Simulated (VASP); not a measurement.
# ScSi31 (a cell with a defect) in VASP: single point with PBEsol

Aim: the single point of ScSi31 (a cell with a defect) with PBEsol.

Everything below comes from runs of VASP 6.6.1. Logs are shortened: lines on timing, memory, paths and dates and some standing lists are left out, and cuts for length are marked.

### 1 The cell of the first run

The cell holds a defect, 64 atoms: a = 10.866 Å, b = 10.866 Å, c = 10.866 Å, α = 90.00°, β = 90.00°, γ = 90.00°.

### 2 Single point, PBEsol

INCAR reads:

```
SYSTEM = ScSi31
ALGO     = Normal         ! electronic algorithm
EDIFF    = 1E-6           ! SCF threshold, eV
ENCUT    = 400            ! plane-wave cutoff, eV
GGA      = PS             ! functional
GGA_COMPAT= .False.      
ISIF     = 2              ! what is computed and relaxed
ISMEAR   = -1             ! smearing method
ISYM     = 0            
LASPH    = .True.         ! aspherical terms in the spheres
LCHARG   = .True.         ! write CHGCAR
LELF     = .True.         ! ELF
LREAL    = Auto         
LVHAR    = .True.       
LWAVE    = .False.        ! write WAVECAR
NBANDS   = 173            ! bands
NELM     = 120            ! most SCF steps
PREC     = Accurate       ! precision mode
SIGMA    = 0.05           ! smearing width, eV
```

KPOINTS reads:

```
Automatic mesh
0
Gamma
  1 1 1
  0.25 0.25 0.25
```

POSCAR reads:

```
ScSi31
1.0
   10.8655790000      0.0000000000      0.0000000000
    0.0000000000     10.8655790000      0.0000000000
    0.0000000000      0.0000000000     10.8655790000
Si Sc
62 2
Direct
    0.0023660000      0.0029230000      0.0025940000
    0.9914720000      0.9980200000      0.4980380000
    0.9911980000      0.4990950000      0.0000400000
    0.0309230000      0.5334720000      0.5333140000
    0.5005330000      0.9988020000      0.9961870000
    0.5045810000      0.0034090000      0.4987050000
    0.5048240000      0.4989110000      0.0045670000
    0.1269540000      0.1287740000      0.1285350000
    0.1188160000      0.1213430000      0.6220230000
    0.1200950000      0.6224820000      0.1226790000
    0.6241500000      0.1241150000      0.1234690000
    0.6383110000      0.1241160000      0.6202300000
    0.6375940000      0.6221450000      0.1245480000
    0.6063210000      0.6065060000      0.6064930000
    0.2492960000      0.2491670000      0.9982840000
    0.2490340000      0.2424150000      0.4960790000
    0.2454310000      0.7432090000      0.9930160000
    0.2608750000      0.7515280000      0.4708920000
    0.7556920000      0.2486590000      0.0049670000
    0.7506130000      0.2645870000      0.4981650000
    0.7498710000      0.7506180000      0.9954420000
    0.7423740000      0.7403130000      0.4991620000
    0.3777810000      0.3709400000      0.1237990000
    0.3656670000      0.3165190000      0.6622520000
    0.3694750000      0.8746940000      0.1156040000
    0.3774750000      0.8737860000      0.6146800000
    0.8748960000      0.3752380000      0.1358560000
    0.8843740000      0.3880690000      0.6193720000
    0.8750790000      0.8745720000      0.1226900000
    0.8654440000      0.8718430000      0.6207080000
    0.2491440000      0.9979900000      0.2484530000
    0.2455020000      0.9933640000      0.7427800000
    0.2509920000      0.4985030000      0.2448480000
    0.2594130000      0.4701920000      0.7547880000
    0.7554510000      0.0050800000      0.2481820000
    0.7496780000      0.9955570000      0.7500150000
    0.7492240000      0.4989450000      0.2651660000
    0.7435210000      0.5003150000      0.7403200000
    0.3785050000      0.1228430000      0.3700750000
    0.3696890000      0.1194660000      0.8712630000
    0.3776500000      0.6537150000      0.3274290000
    0.3781800000      0.6148770000      0.8746370000
    0.8759590000      0.1350320000      0.3744380000
    0.8748160000      0.1228110000      0.8741920000
    0.8841950000      0.6195970000      0.3880380000
    0.8665910000      0.6216510000      0.8722660000
    0.0111610000      0.2587010000      0.2583120000
    0.9948920000      0.2495330000      0.7453970000
    0.9949710000      0.7456070000      0.2495970000
    0.9829310000      0.7480390000      0.7471910000
    0.5064580000      0.2518930000      0.2515550000
    0.5253010000      0.2317240000      0.7644340000
    0.5214750000      0.7670430000      0.2286230000
    0.4988780000      0.7408390000      0.7407860000
    0.1269050000      0.3918260000      0.3912190000
    0.1152190000      0.3690640000      0.8790700000
    0.1174240000      0.8769110000      0.3693270000
    0.1144210000      0.8726410000      0.8721700000
    0.6035070000      0.3895130000      0.3903750000
    0.6333580000      0.3770560000      0.8804230000
    0.6321950000      0.8797740000      0.3750720000
    0.6187630000      0.8701390000      0.8698000000
    0.4006380000      0.4971500000      0.5060180000
    0.1982270000      0.6843320000      0.6851860000
```

Potentials or basis: VASP PAW PBE potentials, release 64 (Si, Sc_sv).

Run with:

```bash
> cat potpaw_PBE.64/Si/POTCAR potpaw_PBE.64/Sc_sv/POTCAR > POTCAR
> mpirun -np 1 vasp_std > vasp.out
```

OUTCAR:

```text
SYSTEM = ScSi31
   EDIFF = 1E-6
   ENCUT = 400
   GGA = PS
   ISIF = 2
   ISMEAR = -1
   ISYM = 0
   LASPH = .True.
   LREAL = Auto
   NELM = 120
   PREC = Accurate

 ion  position               nearest neighbor table
   1  0.002  0.003  0.003-  58 2.34  29 2.36  44 2.36   8 2.36
   2  0.991  0.998  0.498-   9 2.35  30 2.35  57 2.36  43 2.37
   3  0.991  0.499  0.000-  46 2.35  10 2.35  56 2.35  27 2.36
   4  0.031  0.533  0.533-  55 2.42  28 2.43  45 2.43  64 2.95
   5  0.501  0.999  0.996-  62 2.34  25 2.35  11 2.36  40 2.36
   6  0.505  0.003  0.499-  26 2.34  39 2.35  61 2.35  12 2.36
   7  0.505  0.499  0.005-  42 2.34  23 2.35  60 2.35  13 2.36
   8  0.127  0.129  0.129-  31 2.34  15 2.34  47 2.36   1 2.36
   9  0.119  0.121  0.622-   2 2.35  32 2.36  48 2.36  16 2.37
  10  0.120  0.622  0.123-   3 2.35  49 2.35  17 2.36  33 2.37
  11  0.624  0.124  0.123-  51 2.35  19 2.35  35 2.35   5 2.36
  12  0.638  0.124  0.620-  52 2.31  36 2.32   6 2.36  20 2.36
  13  0.638  0.622  0.125-  53 2.31  21 2.32   7 2.36  37 2.37
  14  0.606  0.607  0.606-  54 2.37  22 2.38  38 2.38  63 2.76
  15  0.249  0.249  0.998-   8 2.34  56 2.34  23 2.36  40 2.37
  16  0.249  0.242  0.496-  24 2.35  39 2.35   9 2.37  55 2.39  63 3.22
  17  0.245  0.743  0.993-  10 2.36  25 2.37  42 2.38  58 2.39
[... 30 lines left out ...]
  48  0.995  0.250  0.745-  56 2.35   9 2.36  44 2.36  28 2.36
  49  0.995  0.746  0.250-  57 2.34  10 2.35  29 2.36  45 2.36
  50  0.983  0.748  0.747-  30 2.31  46 2.31  58 2.39  64 2.53
  51  0.506  0.252  0.252-  11 2.35  23 2.36  39 2.36  59 2.37
  52  0.525  0.232  0.764-  24 2.26  12 2.31  60 2.34  40 2.39
  53  0.521  0.767  0.229-  41 2.26  13 2.31  61 2.34  25 2.37
  54  0.499  0.741  0.741-  14 2.37  62 2.37  26 2.39  42 2.39
  55  0.127  0.392  0.391-  33 2.39  16 2.39  47 2.40   4 2.42
  56  0.115  0.369  0.879-  34 2.34  15 2.34  48 2.35   3 2.35
  57  0.117  0.877  0.369-  49 2.34  18 2.35  31 2.35   2 2.36
  58  0.114  0.873  0.872-   1 2.34  50 2.39  32 2.39  17 2.39  64 3.02
  59  0.604  0.390  0.390-  51 2.37  20 2.40  37 2.40  63 2.79
  60  0.633  0.377  0.880-  52 2.34   7 2.35  38 2.35  19 2.35
  61  0.632  0.880  0.375-  53 2.34   6 2.35  22 2.36  35 2.36
  62  0.619  0.870  0.870-   5 2.34  36 2.36  21 2.36  54 2.37
  63  0.401  0.497  0.506-  41 2.59  24 2.62  14 2.76  59 2.79  34 3.12  18 3.18  16 3.22  33 3.27

  64  0.198  0.684  0.685-  50 2.53  18 2.53  34 2.54  26 2.94  42 2.94   4 2.95  58 3.02

IMPORTANT INFORMATION: All symmetrisations will be switched off!
NOSYMM: (Re-)initialisation of all symmetry stuff for point group C_1.

----------------------------------------------------------------------------------------

                                     Primitive cell

  volume of cell :    1282.7990

  direct lattice vectors                    reciprocal lattice vectors
    10.865579000  0.000000000  0.000000000     0.092033752  0.000000000  0.000000000
     0.000000000 10.865579000  0.000000000     0.000000000  0.092033752  0.000000000
     0.000000000  0.000000000 10.865579000     0.000000000  0.000000000  0.092033752

  length of vectors
    10.865579000 10.865579000 10.865579000     0.092033752  0.092033752  0.092033752

  position of ions in fractional coordinates (direct lattice)
     0.002366000  0.002923000  0.002594000
     0.991472000  0.998020000  0.498038000
     0.991198000  0.499095000  0.000040000
     0.030923000  0.533472000  0.533314000
     0.500533000  0.998802000  0.996187000
     0.504581000  0.003409000  0.498705000
[... 56 lines left out ...]
     0.400638000  0.497150000  0.506018000
     0.198227000  0.684332000  0.685186000

  ion indices of the primitive-cell ions
   primitive index   ion index
                 1           1
                 2           2
                 3           3
                 4           4
                 5           5
                 6           6
[... 56 lines left out ...]
                63          63
                64          64

----------------------------------------------------------------------------------------

 KPOINTS: Automatic mesh

Automatic generation of k-mesh.
 Grid dimensions read from file:
 generate k-points for:    1    1    1

 Generating k-lattice:

  Cartesian coordinates                     Fractional coordinates (reciprocal lattice)
     0.092033752  0.000000000  0.000000000     1.000000000  0.000000000  0.000000000
     0.000000000  0.092033752  0.000000000     0.000000000  1.000000000  0.000000000
     0.000000000  0.000000000  0.092033752     0.000000000  0.000000000  1.000000000

  Length of vectors
     0.092033752  0.092033752  0.092033752

  Shift w.r.t. Gamma in fractional coordinates (k-lattice)
     0.250000000  0.250000000  0.250000000

 Subroutine IBZKPT returns following result:
 ===========================================

 Found      4 irreducible k-points:

 Following reciprocal coordinates:
            Coordinates               Weight
  0.250000  0.250000  0.250000      2.000000
 -0.250000  0.250000  0.250000      2.000000
 -0.250000 -0.250000  0.250000      2.000000
  0.250000 -0.250000  0.250000      2.000000
   k-points           NKPTS =      4   k-points in BZ     NKDIM =      4   number of bands    NBANDS=    173
   number of dos      NEDOS =    301   number of ions     NIONS =     64
   total plane-waves  NPLWV = 373248
   dimension x,y,z NGX =    72 NGY =   72 NGZ =   72
   dimension x,y,z NGXF=   144 NGYF=  144 NGZF=  144
   ions per type =              62   2
   NGX,Y,Z   is equivalent  to a cutoff of  11.02, 11.02, 11.02 a.u.
   NGXF,Y,Z  is equivalent  to a cutoff of  22.03, 22.03, 22.03 a.u.
 SYSTEM =  ScSi31
   PREC   = accura    normal or accurate (medium, high low for compatibility)
   ISTART =      0    job   : 0-new  1-cont  2-samecut
   ICHARG =      2    charge: 1-file 2-atom 10-const
   ISPIN  =      1    spin polarized calculation?
   LNONCOLLINEAR =      F non collinear calculations
   LSORBIT =      F    spin-orbit coupling
   LASPH  =      T    aspherical Exc in radial PAW
   ENCUT  =  400.0 eV  29.40 Ry    5.42 a.u.  17.72 17.72 17.72*2*pi/ulx,y,z
   NELM   =    120;   NELMIN=  2; NELMDL= -5     # of ELM steps
   EDIFF  = 0.1E-05   stopping-criterion for ELM
   LREAL  =      T    real-space projection
   EDIFFG = 0.1E-04   stopping-criterion for IOM
   NSW    =      0    number of steps for IOM
   IBRION =     -1    ionic relax: 0-MD 1-quasi-New 2-CG
   NFREE  =      0    steps in history (QN), initial steepest desc. (CG)
   ISIF   =      2    stress and relaxation
   ISYM   =      0    0-nonsym 1-usesym 2-fastsym
   POTIM  = 0.5000    time-step for ionic-motion
   TEBEG  =    0.0;   TEEND  =   0.0 temperature during run
   PSTRESS=    0.0 pullay stress
   NELECT =     270.0000    total number of electrons
   NUPDOWN=      -1.0000    fix difference up-down
   EMIN   =  10.00;   EMAX   =-10.00  energy-range for DOS
   EFERMI =   0.00;   METHOD = LEGACY
   ISMEAR =    -1;   SIGMA  =   0.05  broadening in eV -4-tet -1-fermi 0-gaus
   EFERMI_NEDOS =   21; number of points for ismear=-14 and -15
   IALGO  =     38    algorithm
   IMIX   =      4    mixing-type and parameters
     AMIX     =   0.40;   BMIX     =  1.00
     AMIX_MAG =   1.60;   BMIX_MAG =  1.00
  volume/ion in A,a.u.               =      20.04       135.26
  Fermi-wavevector in a.u.,A,eV,Ry     =   0.973815  1.840244 12.902623  0.948316
  Thomas-Fermi vector in A             =   2.104225
   LORBIT       =      0    0 simple, 1 ext, 2 COOP (PROOUT), +10 PAW based schemes
   GGA     = PS    functional components
   LHFCALC =     F    Hartree Fock is set to
   AEXX    =    0.0000 exact exchange contribution
   IVDW    =     0    specifies the selected vdW correction
   LEPSILON=     F    determine dielectric tensor
   LRPA    =     F    only Hartree local field effects (RPA)
 non-spin polarized calculation
  energy-cutoff  :      400.00
  volume of cell :     1282.80
 maximum number of plane-waves:     23294
 NGX is ok and might be reduce to    70

 number of electron     269.9999992 magnetization

 Free energy of the ion-electron system (eV)
  ---------------------------------------------------
  ext. energy  EPLUGINS =         0.00000000
  ---------------------------------------------------
  free energy    TOTEN  =      -365.61856887 eV

  energy without entropy =     -365.53418022  energy(sigma->0) =     -365.57637455

 E-fermi :   5.8673     XC(G=0):  -9.6106

 val. band max:        5.8529037523   @ k =   0.2500  -0.2500   0.2500
 cond. band min:       5.8724501735   @ k =   0.2500  -0.2500   0.2500
 fundamental gap:      0.0195464211
 Fermi energy:         5.8672961297

 k-point     1 :       0.2500    0.2500    0.2500
  band No.  band energies     occupation
      1     -43.4362      2.00000
      2     -43.1144      2.00000
      3     -22.2826      2.00000
      4     -22.1644      2.00000
      5     -22.1280      2.00000
      6     -22.0082      2.00000
[... 589 lines left out ...]
    146       7.1994      0.00000
    147       7.2755      0.00000
 [bands above 147 left out]

------------------------ aborting loop because EDIFF is reached ----------------------------------------

  FORCE on cell =-STRESS in cart. coord.  units (eV):
  Direction    XX          YY          ZZ          XY          YZ          ZX
  --------------------------------------------------------------------------------------
  -------------------------------------------------------------------------------------
  Total       -2.4135397      1.0773141      1.3588017     -5.9869898     -5.8858866     -6.5705068
  in kB       -3.0144383      1.3455328      1.6971023     -7.4775699     -7.3512950     -8.2063651
  external PRESSURE =       0.0093989 kB  Pullay stress =       0.0000000 kB

 VOLUME and BASIS-vectors are now :
 -----------------------------------------------------------------------------
  energy-cutoff  :      400.00
  volume of cell :     1282.80
      direct lattice vectors                 reciprocal lattice vectors
    10.865579000  0.000000000  0.000000000     0.092033752  0.000000000  0.000000000
     0.000000000 10.865579000  0.000000000     0.000000000  0.092033752  0.000000000
     0.000000000  0.000000000 10.865579000     0.000000000  0.000000000  0.092033752

 POSITION                                       TOTAL-FORCE (eV/Angst)
 -----------------------------------------------------------------------------------
      0.02571      0.03176      0.02819        -0.162733      0.048569      0.050324
     10.77292     10.84407      5.41147        -0.002160      0.050842     -0.048995
     10.76994      5.42296      0.00043         0.002291     -0.035850      0.053810
      0.33600      5.79648      5.79477        -0.185505     -0.098759     -0.083257
      5.43858     10.85256     10.82415        -0.360172      0.027135      0.022883
      5.48256      0.03704      5.41872         0.053577      0.064681     -0.025721
[... 56 lines left out ...]
      4.35316      5.40182      5.49818        -0.165502      0.094457      0.027844
      2.15385      7.43566      7.44494         0.183147      0.229197      0.227948
 -----------------------------------------------------------------------------------
    total drift:                                0.012895      0.003486     -0.001123

  FREE ENERGIE OF THE ION-ELECTRON SYSTEM (eV)
  ---------------------------------------------------
  free  energy   TOTEN  =      -365.6185688726 eV

  energy  without entropy=     -365.5341802241  energy(sigma->0) =     -365.57637455
```

It took 45 min on 1 thread of Intel Xeon 8259CL, shared host; peak memory 0.91 GiB.

What came out:

```yaml
Free_energy: -365.6186 eV
Pressure: 0.0 GPa
Largest_force: 0.372 eV/Å
Band_gap_on_the_k_mesh: 0.02 eV
```

Forces in eV/Å, atoms in the order of the input:
```
Si  -0.163  0.049  0.050
Si  -0.002  0.051 -0.049
Si   0.002 -0.036  0.054
Si  -0.186 -0.099 -0.083
Si  -0.360  0.027  0.023
Si   0.054  0.065 -0.026
Si   0.051 -0.017  0.061
Si   0.126 -0.031 -0.024
Si  -0.012 -0.035 -0.035
Si  -0.036 -0.047 -0.044
Si   0.058 -0.076 -0.071
Si  -0.022 -0.002  0.051
Si  -0.017  0.040  0.005
Si  -0.031  0.070  0.095
Si   0.045 -0.028 -0.046
Si   0.059  0.016  0.143
Si   0.019  0.025  0.010
Si  -0.001 -0.040 -0.159
Si  -0.015  0.044  0.046
Si  -0.018  0.014 -0.212
Si  -0.021  0.043  0.013
Si   0.020  0.044  0.057
Si  -0.042 -0.038 -0.001
Si   0.013  0.012 -0.129
Si   0.310  0.034  0.015
Si  -0.023 -0.032  0.044
Si  -0.008  0.045 -0.047
Si   0.058  0.030  0.050
Si   0.001 -0.008 -0.016
Si  -0.008 -0.072 -0.003
Si   0.034 -0.037 -0.030
Si   0.024  0.009  0.019
Si   0.067  0.133  0.005
Si   0.013 -0.161 -0.028
Si  -0.026  0.050  0.043
Si  -0.020  0.012  0.050
Si  -0.024 -0.212  0.021
Si   0.022  0.067  0.058
Si  -0.049 -0.009 -0.048
Si   0.311  0.010  0.039
Si   0.143 -0.211  0.060
Si  -0.040  0.044 -0.048
Si  -0.017 -0.053  0.044
Si   0.003 -0.020 -0.011
Si   0.064  0.044  0.016
Si  -0.011 -0.008 -0.080
Si  -0.187  0.025  0.022
Si   0.018  0.012  0.045
Si   0.014  0.045  0.006
Si  -0.225  0.020  0.027
Si  -0.082  0.017  0.023
Si  -0.216 -0.113  0.049
Si  -0.254  0.039 -0.115
Si  -0.040 -0.018 -0.014
Si   0.120  0.052  0.029
Si   0.068  0.065 -0.034
Si   0.060 -0.017  0.071
Si   0.173 -0.054 -0.064
Si   0.118  0.007 -0.039
Si   0.012 -0.082 -0.073
Si   0.007 -0.054 -0.088
Si   0.055  0.025  0.017
Sc  -0.166  0.094  0.028
Sc   0.183  0.229  0.228
```

Caveat: the PAW data sets were made with another functional, which shifts forces and pressure a little.
